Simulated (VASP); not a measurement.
# TiCo3 (Pm-3m) in VASP: a series of runs

The runs below take TiCo3 through single point, with PBEsol.

Program: VASP 6.6.1. These are calculated values, not measurements. Logs are shortened: lines on timing, memory, paths and dates and some standing lists are left out, and cuts for length are marked.

## (1) The cell of the first run

Symmetry: Pm-3m, No. 221, cubic system. The conventional cell has a = 3.171 Å, b = 3.171 Å, c = 3.171 Å, α = 90.00°, β = 90.00°, γ = 90.00°. Within 3.0 Å of Ti (site symmetry m-3m) lie 12 Co at 2.24 Å. Within 3.0 Å of Co (site symmetry 4/mmm) lie 4 Ti at 2.24 Å and 8 Co at 2.24 Å.

## (2) Single point, PBEsol (7.97 Å³/atom)

The input, INCAR:

```
ALGO = Normal
EDIFF = 1E-6
ENCUT = 520
GGA = PS
ISIF = 2
ISMEAR = -1
LASPH = T
LCHARG = F
LREAL = F
LWAVE = F
NBANDS = 28
NELM = 100
PREC = Accurate
SIGMA = 0.05
```

The input, KPOINTS:

```
k-points
0
Gamma
  10 10 10
```

The input, POSCAR:

```
TiCo3
1.0
    3.1707051902      0.0000000000      0.0000000000
    0.0000000000      3.1707051902      0.0000000000
    0.0000000000      0.0000000000      3.1707051902
Ti Co
1 3
Direct
    0.0000000000      0.0000000000      0.0000000000
    0.0000000000      0.5000000000      0.5000000000
    0.5000000000      0.0000000000      0.5000000000
    0.5000000000      0.5000000000      0.0000000000
```

Potentials or basis: VASP PAW PBE potentials, release 64 (Ti_sv, Co).

On the command line:

```sh
cat potpaw_PBE.64/Ti_sv/POTCAR potpaw_PBE.64/Co/POTCAR > POTCAR
mpirun -np 1 vasp_std > vasp.out
```

OUTCAR:

```text
EDIFF = 1E-6
   ENCUT = 520
   GGA = PS
   ISIF = 2
   ISMEAR = -1
   LASPH = T
   LREAL = F
   NELM = 100
   PREC = Accurate

 ion  position               nearest neighbor table
   1  0.000  0.000  0.000-   2 2.24   3 2.24   4 2.24   2 2.24   3 2.24   2 2.24   4 2.24   2 2.24
                             3 2.24   4 2.24   3 2.24   4 2.24
   2  0.000  0.500  0.500-   1 2.24   3 2.24   4 2.24   1 2.24   4 2.24   1 2.24   3 2.24   1 2.24
                             3 2.24   4 2.24   4 2.24   3 2.24
   3  0.500  0.000  0.500-   1 2.24   2 2.24   4 2.24   1 2.24   4 2.24   2 2.24   4 2.24   4 2.24
                             1 2.24   2 2.24   1 2.24   2 2.24
   4  0.500  0.500  0.000-   1 2.24   2 2.24   3 2.24   2 2.24   3 2.24   1 2.24   3 2.24   3 2.24
                             1 2.24   2 2.24   2 2.24   1 2.24

  LATTYP: Found a simple cubic cell.
 ALAT       =     3.1707051902

  Lattice vectors:

 A1 = (   3.1707051902,   0.0000000000,   0.0000000000)
 A2 = (   0.0000000000,   3.1707051902,   0.0000000000)
 A3 = (   0.0000000000,   0.0000000000,   3.1707051902)

Analysis of symmetry for initial positions (statically):
=====================================================================
 Subroutine PRICEL returns:
 Original cell was already a primitive cell.

 Routine SETGRP: Setting up the symmetry group for a
 simple cubic supercell.

 Subroutine GETGRP returns: Found 48 space group operations
 (whereof 48 operations were pure point group operations)
 out of a pool of 48 trial point group operations.

The static configuration has the point symmetry O_h .

Analysis of symmetry for dynamics (positions and initial velocities):
=====================================================================
 Subroutine PRICEL returns:
 Original cell was already a primitive cell.

 Routine SETGRP: Setting up the symmetry group for a
 simple cubic supercell.

 Subroutine GETGRP returns: Found 48 space group operations
 (whereof 48 operations were pure point group operations)
 out of a pool of 48 trial point group operations.

The dynamic configuration has the point symmetry O_h .

 Subroutine INISYM returns: Found 48 space group operations
 (whereof 48 operations are pure point group operations),
 and found     1 'primitive' translations

----------------------------------------------------------------------------------------

                                     Primitive cell

  volume of cell :      31.8763

  direct lattice vectors                    reciprocal lattice vectors
     3.170705190  0.000000000  0.000000000     0.315387253  0.000000000  0.000000000
     0.000000000  3.170705190  0.000000000     0.000000000  0.315387253  0.000000000
     0.000000000  0.000000000  3.170705190     0.000000000  0.000000000  0.315387253

  length of vectors
     3.170705190  3.170705190  3.170705190     0.315387253  0.315387253  0.315387253

  position of ions in fractional coordinates (direct lattice)
     0.000000000  0.000000000  0.000000000
     0.000000000  0.500000000  0.500000000
     0.500000000  0.000000000  0.500000000
     0.500000000  0.500000000  0.000000000

  ion indices of the primitive-cell ions
   primitive index   ion index
                 1           1
                 2           2
                 3           3
                 4           4

----------------------------------------------------------------------------------------

 KPOINTS: k-points

Automatic generation of k-mesh.
 Grid dimensions read from file:
 generate k-points for:   10   10   10

 Generating k-lattice:

  Cartesian coordinates                     Fractional coordinates (reciprocal lattice)
     0.031538725  0.000000000  0.000000000     0.100000000  0.000000000  0.000000000
     0.000000000  0.031538725  0.000000000     0.000000000  0.100000000  0.000000000
     0.000000000  0.000000000  0.031538725     0.000000000  0.000000000  0.100000000

  Length of vectors
     0.031538725  0.031538725  0.031538725

  Shift w.r.t. Gamma in fractional coordinates (k-lattice)
     0.000000000  0.000000000  0.000000000

 Subroutine IBZKPT returns following result:
 ===========================================

 Found     56 irreducible k-points:

 Following reciprocal coordinates:
            Coordinates               Weight
  0.000000  0.000000  0.000000      1.000000
  0.100000  0.000000  0.000000      6.000000
  0.200000  0.000000  0.000000      6.000000
  0.300000  0.000000  0.000000      6.000000
  0.400000  0.000000  0.000000      6.000000
  0.500000  0.000000  0.000000      3.000000
[... 16 lines left out ...]
  0.200000  0.100000  0.100000     24.000000
  0.300000  0.100000  0.100000     24.000000
 [... further k-points ...]
   k-points           NKPTS =     56   k-points in BZ     NKDIM =     56   number of bands    NBANDS=     28
   number of dos      NEDOS =    301   number of ions     NIONS =      4
   total plane-waves  NPLWV =  13824
   dimension x,y,z NGX =    24 NGY =   24 NGZ =   24
   dimension x,y,z NGXF=    48 NGYF=   48 NGZF=   48
   ions per type =               1   3
   NGX,Y,Z   is equivalent  to a cutoff of  12.58, 12.58, 12.58 a.u.
   NGXF,Y,Z  is equivalent  to a cutoff of  25.17, 25.17, 25.17 a.u.
 SYSTEM =  unknown system
   PREC   = accura    normal or accurate (medium, high low for compatibility)
   ISTART =      0    job   : 0-new  1-cont  2-samecut
   ICHARG =      2    charge: 1-file 2-atom 10-const
   ISPIN  =      1    spin polarized calculation?
   LNONCOLLINEAR =      F non collinear calculations
   LSORBIT =      F    spin-orbit coupling
   LASPH  =      T    aspherical Exc in radial PAW
   ENCUT  =  520.0 eV  38.22 Ry    6.18 a.u.   5.90  5.90  5.90*2*pi/ulx,y,z
   NELM   =    100;   NELMIN=  2; NELMDL= -5     # of ELM steps
   EDIFF  = 0.1E-05   stopping-criterion for ELM
   LREAL  =      F    real-space projection
   EDIFFG = 0.1E-04   stopping-criterion for IOM
   NSW    =      0    number of steps for IOM
   IBRION =     -1    ionic relax: 0-MD 1-quasi-New 2-CG
   NFREE  =      0    steps in history (QN), initial steepest desc. (CG)
   ISIF   =      2    stress and relaxation
   ISYM   =      2    0-nonsym 1-usesym 2-fastsym
   POTIM  = 0.5000    time-step for ionic-motion
   TEBEG  =    0.0;   TEEND  =   0.0 temperature during run
   PSTRESS=    0.0 pullay stress
   NELECT =      39.0000    total number of electrons
   NUPDOWN=      -1.0000    fix difference up-down
   EMIN   =  10.00;   EMAX   =-10.00  energy-range for DOS
   EFERMI =   0.00;   METHOD = LEGACY
   ISMEAR =    -1;   SIGMA  =   0.05  broadening in eV -4-tet -1-fermi 0-gaus
   EFERMI_NEDOS =   21; number of points for ismear=-14 and -15
   IALGO  =     38    algorithm
   IMIX   =      4    mixing-type and parameters
     AMIX     =   0.40;   BMIX     =  1.00
     AMIX_MAG =   1.60;   BMIX_MAG =  1.00
  volume/ion in A,a.u.               =       7.97        53.78
  Fermi-wavevector in a.u.,A,eV,Ry     =   1.750950  3.308816 41.713111  3.065827
  Thomas-Fermi vector in A             =   2.821570
   LORBIT       =      0    0 simple, 1 ext, 2 COOP (PROOUT), +10 PAW based schemes
   GGA     = PS    functional components
   LHFCALC =     F    Hartree Fock is set to
   AEXX    =    0.0000 exact exchange contribution
   IVDW    =     0    specifies the selected vdW correction
   LEPSILON=     F    determine dielectric tensor
   LRPA    =     F    only Hartree local field effects (RPA)
 non-spin polarized calculation
  energy-cutoff  :      520.00
  volume of cell :       31.88
 maximum number of plane-waves:       912
 NGX is ok and might be reduce to    24
   NGX = 11   NGY = 11   NGZ = 11

 number of electron      38.9999974 magnetization

 Free energy of the ion-electron system (eV)
  ---------------------------------------------------
  ext. energy  EPLUGINS =         0.00000000
  ---------------------------------------------------
  free energy    TOTEN  =       -28.49025294 eV

  energy without entropy =      -28.46397848  energy(sigma->0) =      -28.47711571

 E-fermi :  16.1175     XC(G=0): -15.6472

 val. band max:       16.1101975770   @ k =   0.5000   0.1000   0.0000
 cond. band min:      16.1266375835   @ k =   0.5000   0.5000   0.3000
 fundamental gap:      0.0164400065
 Fermi energy:        16.1175232162

 k-point     1 :       0.0000    0.0000    0.0000
  band No.  band energies     occupation
      1     -39.4090      2.00000
      2     -15.8673      2.00000
      3     -15.8673      2.00000
      4     -15.8673      2.00000
      5       6.4181      2.00000
      6       9.1679      2.00000
[... 20 lines left out ...]
     27      21.3854      0.00000
     28      21.3854      0.00000

 k-point     2 :       0.1000    0.0000    0.0000
  band No.  band energies     occupation
      1     -39.4058      2.00000
      2     -15.8967      2.00000
      3     -15.8706      2.00000
      4     -15.8706      2.00000
      5       6.6044      2.00000
      6       9.2938      2.00000
[... 20 lines left out ...]
     27      22.5093      0.00000
     28      22.5093      0.00000

 k-point     3 :       0.2000    0.0000    0.0000
  band No.  band energies     occupation
      1     -39.3972      2.00000
      2     -15.9729      2.00000
      3     -15.8794      2.00000
      4     -15.8794      2.00000
      5       7.1406      2.00000
      6       9.6462      2.00000
[... 20 lines left out ...]
     27      24.0269      0.00000
     28      24.0269      0.00000

 k-point     4 :       0.3000    0.0000    0.0000
  band No.  band energies     occupation
      1     -39.3865      2.00000
      2     -16.0659      2.00000
      3     -15.8903      2.00000
      4     -15.8903      2.00000
      5       7.9542      2.00000
      6      10.0506      2.00000
[... 578 lines left out ...]
     27      22.5836      0.00000
     28      23.1193      0.00000

 k-point    23 :       0.2000    0.1000    0.1000
  band No.  band energies     occupation
      1     -39.3920      2.00000
      2     -15.9788      2.00000
      3     -15.9096      2.00000
      4     -15.8986      2.00000
      5       7.4737      2.00000
      6       9.8818      2.00000
[... 20 lines left out ...]
     27      23.9688      0.00000
     28      24.0187      0.00000

 k-point    24 :       0.3000    0.1000    0.1000
  band No.  band energies     occupation
      1     -39.3824      2.00000
      2     -16.0620      2.00000
      3     -15.9206      2.00000
      4     -15.9061      2.00000
      5       8.2483      2.00000
      6      10.3054      2.00000
[... 20 lines left out ...]
     27      25.2470      0.00000
     28      25.4662      0.00000

 [... further k-points ...]

------------------------ aborting loop because EDIFF is reached ----------------------------------------

  FORCE on cell =-STRESS in cart. coord.  units (eV):
  Direction    XX          YY          ZZ          XY          YZ          ZX
  --------------------------------------------------------------------------------------
  -------------------------------------------------------------------------------------
  Total       30.3076480     30.3076480     30.3076480      0.0000000     -0.0000000      0.0000000
  in kB     1523.3343200   1523.3343200   1523.3343200      0.0000000     -0.0000000      0.0000000
  external PRESSURE =    1523.3343200 kB  Pullay stress =       0.0000000 kB

 VOLUME and BASIS-vectors are now :
 -----------------------------------------------------------------------------
  energy-cutoff  :      520.00
  volume of cell :       31.88
      direct lattice vectors                 reciprocal lattice vectors
     3.170705190  0.000000000  0.000000000     0.315387253  0.000000000  0.000000000
     0.000000000  3.170705190  0.000000000     0.000000000  0.315387253  0.000000000
     0.000000000  0.000000000  3.170705190     0.000000000  0.000000000  0.315387253

 POSITION                                       TOTAL-FORCE (eV/Angst)
 -----------------------------------------------------------------------------------
      0.00000      0.00000      0.00000         0.000000      0.000000      0.000000
      0.00000      1.58535      1.58535         0.000000      0.000000      0.000000
      1.58535      0.00000      1.58535         0.000000      0.000000      0.000000
      1.58535      1.58535      0.00000         0.000000      0.000000      0.000000
 -----------------------------------------------------------------------------------
    total drift:                                0.000000     -0.000000     -0.000000

  FREE ENERGIE OF THE ION-ELECTRON SYSTEM (eV)
  ---------------------------------------------------
  free  energy   TOTEN  =       -28.4902529435 eV

  energy  without entropy=      -28.4639784845  energy(sigma->0) =      -28.47711571
```

Wall time 57 s (1 thread of Intel Xeon 8259CL, shared host); peak memory 0.17 GiB.

Results:

- Free energy: -28.4903 eV
- Pressure: 152.3 GPa
- Band gap on the k mesh: zero (an odd number of electrons rules out a gap without spin polarisation)

Levels at points of the mesh, in eV from the Fermi level:
| k point | band 18 | band 19 | band 20 | band 21 | band 22 | band 23 |
| --- | --- | --- | --- | --- | --- | --- |
| (0.00, 0.00, 0.00) | 1.23 | 1.23 | 1.23 | 3.84 | 3.84 | 4.95 |
| (0.50, 0.00, 0.00) | -0.92 | -0.85 | 0.19 | 1.24 | 1.59 | 1.59 |
| (0.50, 0.50, 0.00) | -1.33 | -1.33 | -0.67 | -0.58 | 2.36 | 2.36 |
| (0.50, 0.50, 0.50) | 0.85 | 0.85 | 0.85 | 1.94 | 1.94 | 1.94 |

Caveat: the cell stands under pressure; the PAW data sets were made with another functional, which shifts forces and pressure a little; the run has no spin polarisation.

(Part 1 of 2 ends here.)
